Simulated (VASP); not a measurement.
# Co (P6/mmm) in VASP: single point with PBE

Aim: the single point of Co with PBE.

Everything below comes from runs of VASP 6.6.1. Logs are shortened: lines on timing, memory, paths and dates and some standing lists are left out, and cuts for length are marked.

## 1. The cell of the first run

It takes space group P6/mmm (No. 191, hexagonal). The conventional cell has a = 3.060 Å, b = 3.060 Å, c = 1.841 Å, α = 90.00°, β = 90.00°, γ = 120.00°. Within 2.4 Å of Co (site symmetry 6/mmm) lie 14 Co at 1.84 to 1.99 Å. Within 2.3 Å of Co (site symmetry -6m2) lie 11 Co at 1.77 to 1.99 Å.

This isn't the form of Co at room conditions, which is hcp.

## 2. Single point, PBE, collinear spin, ferromagnetic start (4.97 Å³/atom)

Input file POSCAR:

```
Co
1.0
    3.0595422451      0.0000000000      0.0000000000
   -1.5297711226      2.6496413082      0.0000000000
    0.0000000000      0.0000000000      1.8406254250
Co
3
Direct
    0.0000000000      0.0000000000      0.0000000000
    0.3333333333      0.6666666667      0.5000000000
    0.6666666667      0.3333333333      0.5000000000
```

Input file INCAR.step1:

```
PREC     = Accurate       # precision mode
ENCUT    = 510            # plane-wave cutoff, eV
EDIFF    = 1E-6           # SCF threshold, eV
ISMEAR   = -1             # smearing method
SIGMA    = 0.05           # smearing width, eV
LREAL    = False          # projectors in reciprocal space
LASPH    = True           # aspherical terms in the spheres
NELM     = 200            # most SCF steps
ALGO     = Normal         # electronic algorithm
ISIF     = 2              # what is computed and relaxed
LWAVE    = False          # write WAVECAR
LCHARG   = True           # write CHGCAR
ISPIN    = 2              # spin polarisation
MAGMOM   = 1.7 1.7 1.7    # initial moments
LMAXMIX  = 4              # l up to which the mixer works
GGA      = PE             # functional
NBANDS   = 36             # bands
GGA_COMPAT= False        
NEDOS    = 2001           # points of the DOS
LORBIT   = 11             # projections on sites
```

Input file KPOINTS.step1:

```
regular mesh
0
Gamma
  10 10 14
```

Input file INCAR.step2:

```
PREC     = Accurate       # precision mode
ENCUT    = 510            # plane-wave cutoff, eV
EDIFF    = 1E-6           # SCF threshold, eV
ISMEAR   = -5             # smearing method
SIGMA    = 0.05           # smearing width, eV
LREAL    = False          # projectors in reciprocal space
LASPH    = True           # aspherical terms in the spheres
NELM     = 200            # most SCF steps
ALGO     = Normal         # electronic algorithm
ISIF     = 2              # what is computed and relaxed
LWAVE    = False          # write WAVECAR
LCHARG   = False          # write CHGCAR
ISPIN    = 2              # spin polarisation
MAGMOM   = 1.7 1.7 1.7    # initial moments
LORBIT   = 11             # projections on sites
LMAXMIX  = 4              # l up to which the mixer works
GGA      = PE             # functional
NEDOS    = 2001           # points of the DOS
ICHARG   = 11             # starting density
GGA_COMPAT= False
```

Input file KPOINTS.step2:

```
regular mesh
0
Gamma
  15 15 21
```

Potentials or basis: VASP PAW PBE potentials, release 64 (Co_sv).

Command:

```
> cat potpaw_PBE.64/Co_sv/POTCAR > POTCAR
> cp INCAR.step1 INCAR
> cp KPOINTS.step1 KPOINTS
> mpirun -np 1 vasp_std > vasp.out
> cp INCAR.step2 INCAR
> cp KPOINTS.step2 KPOINTS
> mpirun -np 1 vasp_std > vasp.out
```

OUTCAR:

```text
PREC = Accurate
   ENCUT = 510
   EDIFF = 1E-6
   ISMEAR = -5
   LREAL = False
   LASPH = True
   NELM = 200
   ISIF = 2
   ISPIN = 2
   LORBIT = 11
   GGA = PE
   ICHARG = 11

 ion  position               nearest neighbor table
   1  0.000  0.000  0.000-   2 1.99   3 1.99   2 1.99   3 1.99   3 1.99   3 1.99   2 1.99   2 1.99
                             3 1.99   3 1.99   2 1.99   2 1.99
   2  0.333  0.667  0.500-   3 1.77   3 1.77   3 1.77   1 1.99   1 1.99   1 1.99   1 1.99   1 1.99
                             1 1.99
   3  0.667  0.333  0.500-   2 1.77   2 1.77   2 1.77   1 1.99   1 1.99   1 1.99   1 1.99   1 1.99
                             1 1.99

  LATTYP: Found a hexagonal cell.
 ALAT       =     3.0595422451
 C/A-ratio  =     0.6016015722

  Lattice vectors:

 A1 = (   3.0595422451,   0.0000000000,   0.0000000000)
 A2 = (  -1.5297711226,   2.6496413082,   0.0000000000)
 A3 = (   0.0000000000,   0.0000000000,   1.8406254250)

Analysis of symmetry for initial positions (statically):
=====================================================================
 Subroutine PRICEL returns:
 Original cell was already a primitive cell.

 Routine SETGRP: Setting up the symmetry group for a
 hexagonal supercell.

 Subroutine GETGRP returns: Found 24 space group operations
 (whereof 24 operations were pure point group operations)
 out of a pool of 24 trial point group operations.

The static configuration has the point symmetry D_6h.

Analysis of symmetry for dynamics (positions and initial velocities):
=====================================================================
 Subroutine PRICEL returns:
 Original cell was already a primitive cell.

 Routine SETGRP: Setting up the symmetry group for a
 hexagonal supercell.

 Subroutine GETGRP returns: Found 24 space group operations
 (whereof 24 operations were pure point group operations)
 out of a pool of 24 trial point group operations.

The dynamic configuration has the point symmetry D_6h.

Analysis of structural, dynamic, and magnetic symmetry:
=====================================================================
 Subroutine PRICEL returns:
 Original cell was already a primitive cell.

 Routine SETGRP: Setting up the symmetry group for a
 hexagonal supercell.

 Subroutine GETGRP returns: Found 24 space group operations
 (whereof 24 operations were pure point group operations)
 out of a pool of 24 trial point group operations.

The overall configuration has the point symmetry D_6h.

 Subroutine INISYM returns: Found 24 space group operations
 (whereof 24 operations are pure point group operations),
 and found     1 'primitive' translations

----------------------------------------------------------------------------------------

                                     Primitive cell

  volume of cell :      14.9214

  direct lattice vectors                    reciprocal lattice vectors
     3.059542245  0.000000000  0.000000000     0.326846280  0.188704788  0.000000000
    -1.529771123  2.649641308  0.000000000     0.000000000  0.377409575  0.000000000
     0.000000000  0.000000000  1.840625425     0.000000000  0.000000000  0.543293593

  length of vectors
     3.059542245  3.059542245  1.840625425     0.377409575  0.377409575  0.543293593

  position of ions in fractional coordinates (direct lattice)
     0.000000000  0.000000000  0.000000000
     0.333333333  0.666666667  0.500000000
     0.666666667  0.333333333  0.500000000

  ion indices of the primitive-cell ions
   primitive index   ion index
                 1           1
                 2           2
                 3           3

----------------------------------------------------------------------------------------

 KPOINTS: regular mesh

Automatic generation of k-mesh.
 Grid dimensions read from file:
 generate k-points for:   15   15   21

 Generating k-lattice:

  Cartesian coordinates                     Fractional coordinates (reciprocal lattice)
     0.021789752  0.012580319  0.000000000     0.066666667  0.000000000  0.000000000
     0.000000000  0.025160638  0.000000000     0.000000000  0.066666667  0.000000000
     0.000000000  0.000000000  0.025871123     0.000000000  0.000000000  0.047619048

  Length of vectors
     0.025160638  0.025160638  0.025871123

  Shift w.r.t. Gamma in fractional coordinates (k-lattice)
     0.000000000  0.000000000  0.000000000

 TETIRR: Found   4698 inequivalent tetrahedra from    28350

 Subroutine IBZKPT returns following result:
 ===========================================

 Found    297 irreducible k-points:

 Following reciprocal coordinates:
            Coordinates               Weight
  0.000000  0.000000  0.000000      1.000000
  0.066667  0.000000  0.000000      6.000000
  0.133333  0.000000  0.000000      6.000000
  0.200000 -0.000000  0.000000      6.000000
  0.266667  0.000000  0.000000      6.000000
  0.333333 -0.000000  0.000000      6.000000
[... 16 lines left out ...]
  0.333333  0.200000  0.000000     12.000000
  0.400000  0.200000  0.000000      6.000000
 [... further k-points ...]
   k-points           NKPTS =    297   k-points in BZ     NKDIM =    297   number of bands    NBANDS=     33
   number of dos      NEDOS =   2001   number of ions     NIONS =      3
   total plane-waves  NPLWV =   8064
   dimension x,y,z NGX =    24 NGY =   24 NGZ =   14
   dimension x,y,z NGXF=    48 NGYF=   48 NGZF=   28
   ions per type =               3
   NGX,Y,Z   is equivalent  to a cutoff of  13.04, 13.04, 12.64 a.u.
   NGXF,Y,Z  is equivalent  to a cutoff of  26.08, 26.08, 25.29 a.u.
 SYSTEM =  unknown system
   PREC   = accura    normal or accurate (medium, high low for compatibility)
   ISTART =      0    job   : 0-new  1-cont  2-samecut
   ICHARG =     11    charge: 1-file 2-atom 10-const
   ISPIN  =      2    spin polarized calculation?
   LNONCOLLINEAR =      F non collinear calculations
   LSORBIT =      F    spin-orbit coupling
   LASPH  =      T    aspherical Exc in radial PAW
   ENCUT  =  510.0 eV  37.48 Ry    6.12 a.u.   5.63  5.63  3.39*2*pi/ulx,y,z
   NELM   =    200;   NELMIN=  2; NELMDL=  0     # of ELM steps
   EDIFF  = 0.1E-05   stopping-criterion for ELM
   LREAL  =      F    real-space projection
   EDIFFG = 0.1E-04   stopping-criterion for IOM
   NSW    =      0    number of steps for IOM
   IBRION =     -1    ionic relax: 0-MD 1-quasi-New 2-CG
   NFREE  =      0    steps in history (QN), initial steepest desc. (CG)
   ISIF   =      2    stress and relaxation
   ISYM   =      2    0-nonsym 1-usesym 2-fastsym
   POTIM  = 0.5000    time-step for ionic-motion
   TEBEG  =    0.0;   TEEND  =   0.0 temperature during run
   PSTRESS=    0.0 pullay stress
   NELECT =      51.0000    total number of electrons
   NUPDOWN=      -1.0000    fix difference up-down
   EMIN   =  10.00;   EMAX   =-10.00  energy-range for DOS
   EFERMI =   0.00;   METHOD = LEGACY
   ISMEAR =    -5;   SIGMA  =   0.05  broadening in eV -4-tet -1-fermi 0-gaus
   EFERMI_NEDOS =   21; number of points for ismear=-14 and -15
   IALGO  =     38    algorithm
   IMIX   =      4    mixing-type and parameters
     AMIX     =   0.40;   BMIX     =  1.00
     AMIX_MAG =   1.60;   BMIX_MAG =  1.00
  volume/ion in A,a.u.               =       4.97        33.56
  Fermi-wavevector in a.u.,A,eV,Ry     =   2.466012  4.660088 82.739975  6.081217
  Thomas-Fermi vector in A             =   3.348509
   LORBIT       =     11    0 simple, 1 ext, 2 COOP (PROOUT), +10 PAW based schemes
   GGA     = PE    functional components
   LHFCALC =     F    Hartree Fock is set to
   AEXX    =    0.0000 exact exchange contribution
   IVDW    =     0    specifies the selected vdW correction
   LEPSILON=     F    determine dielectric tensor
   LRPA    =     F    only Hartree local field effects (RPA)
 spin polarized calculation
 Fermi weights with tetrahedron method with Bloechl corrections
  energy-cutoff  :      510.00
  volume of cell :       14.92
 maximum number of plane-waves:       405
 NGX is ok and might be reduce to    24

 number of electron      51.0000033 magnetization       0.0001277

 Free energy of the ion-electron system (eV)
  ---------------------------------------------------
  ext. energy  EPLUGINS =         0.00000000
  ---------------------------------------------------
  free energy    TOTEN  =         6.17163641 eV

  energy without entropy =        6.17163641  energy(sigma->0) =        6.17163641

 E-fermi :  31.2200     XC(G=0): -19.6221

 val. band max:       31.4308263925   @ k =   0.4667   0.0667   0.0000
 cond. band min:      31.2079654525   @ k =   0.2667   0.2000   0.0000
 fundamental gap:     -0.2228609400
 Fermi energy:        31.2199631220

 spin component 1

 k-point     1 :       0.0000    0.0000    0.0000
  band No.  band energies     occupation
      1     -67.3791      1.00000
      2     -65.9255      1.00000
      3     -65.7782      1.00000
      4     -31.3070      1.00000
      5     -31.3069      1.00000
      6     -30.3148      1.00000
[... 25 lines left out ...]
     32      45.0693      0.00000
     33      51.2865      0.00000
[... 797 lines left out ...]
      3     -66.1404      1.00000
      4     -31.8639      1.00000
      5     -30.9021      1.00000
      6     -30.3965      1.00000
[... 25 lines left out ...]
     32      54.2003      0.00000
     33      55.9582      0.00000

 [... further k-points ...]

 spin component 2

 k-point     1 :       0.0000    0.0000    0.0000
  band No.  band energies     occupation
      1     -67.3790      1.00000
      2     -65.9255      1.00000
      3     -65.7782      1.00000
      4     -31.3069      1.00000
      5     -31.3068      1.00000
      6     -30.3148      1.00000
[... 25 lines left out ...]
     32      45.0694      0.00000
     33      51.1016      0.00000
[... 797 lines left out ...]
      3     -66.1403      1.00000
      4     -31.8639      1.00000
      5     -30.9021      1.00000
      6     -30.3964      1.00000
[... 25 lines left out ...]
     32      54.2003      0.00000
     33      55.9588      0.00000

 [... further k-points ...]
[... 5 lines left out ...]
  --------------------------------------------------------------------------------------
  -------------------------------------------------------------------------------------
  Total       92.8742235     92.8742235     92.6174707     -0.0000000      0.0000000      0.0000000
  in kB     9972.3341318   9972.3341318   9944.7653958     -0.0000002      0.0000000      0.0000000
  external PRESSURE =    9963.1445532 kB  Pullay stress =       0.0000000 kB

 VOLUME and BASIS-vectors are now :
 -----------------------------------------------------------------------------
  energy-cutoff  :      510.00
  volume of cell :       14.92
      direct lattice vectors                 reciprocal lattice vectors
     3.059542245  0.000000000  0.000000000     0.326846280  0.188704788  0.000000000
    -1.529771123  2.649641308  0.000000000     0.000000000  0.377409575  0.000000000
     0.000000000  0.000000000  1.840625425     0.000000000  0.000000000  0.543293593

 POSITION                                       TOTAL-FORCE (eV/Angst)
 -----------------------------------------------------------------------------------
      0.00000      0.00000      0.00000        -0.000000      0.000000      0.000000
     -0.00000      1.76643      0.92031        -0.000000      0.000000      0.000000
      1.52977      0.88321      0.92031         0.000000      0.000000     -0.000000
 -----------------------------------------------------------------------------------
    total drift:                                0.000000      0.000000      0.000000

  FREE ENERGIE OF THE ION-ELECTRON SYSTEM (eV)
  ---------------------------------------------------
  free  energy   TOTEN  =         6.1716364094 eV

  energy  without entropy=        6.1716364094  energy(sigma->0) =        6.17163641

 total charge

# of ion       s       p       d       tot
------------------------------------------
    1        2.508   6.477   7.473  16.458
    2        2.528   6.490   7.560  16.577
    3        2.528   6.490   7.560  16.577
--------------------------------------------------
tot          7.564  19.456  22.593  49.612

 magnetization (x)

# of ion       s       p       d       tot
------------------------------------------
    1       -0.000  -0.000   0.000   0.000
    2        0.000  -0.000   0.000   0.000
    3        0.000  -0.000   0.000   0.000
--------------------------------------------------
tot          0.000  -0.000   0.000   0.000
```

It took 3.8 min on 1 thread of AMD EPYC 9R14 (Zen 4), shared host; peak memory 0.3 GiB.

What came out:

```yaml
Net_moment: 0.00 μB per cell
Valence_electrons_inside_the_program's_atomic_spheres: Co 16.46, 16.58 (each value once)
```

Levels at points of the mesh, in eV from the Fermi level:
Spin up:
```tsv
k point	band 22	band 23	band 24	band 25	band 26	band 27	band 28	band 29	band 30	band 31
(0.00, 0.00, 0.00)	-4.71	-2.90	-2.90	-2.83	-2.83	1.37	1.37	13.44	13.44	13.85
```
Spin down:
```tsv
k point	band 23	band 24	band 25	band 26	band 27	band 28	band 29	band 30
(0.00, 0.00, 0.00)	-2.90	-2.90	-2.83	-2.83	1.37	1.37	13.44	13.44
```

Caveat: atoms lie so close that the PAW spheres overlap strongly, which falsifies energies and pressures; the moments typed at the start vanished in this run.
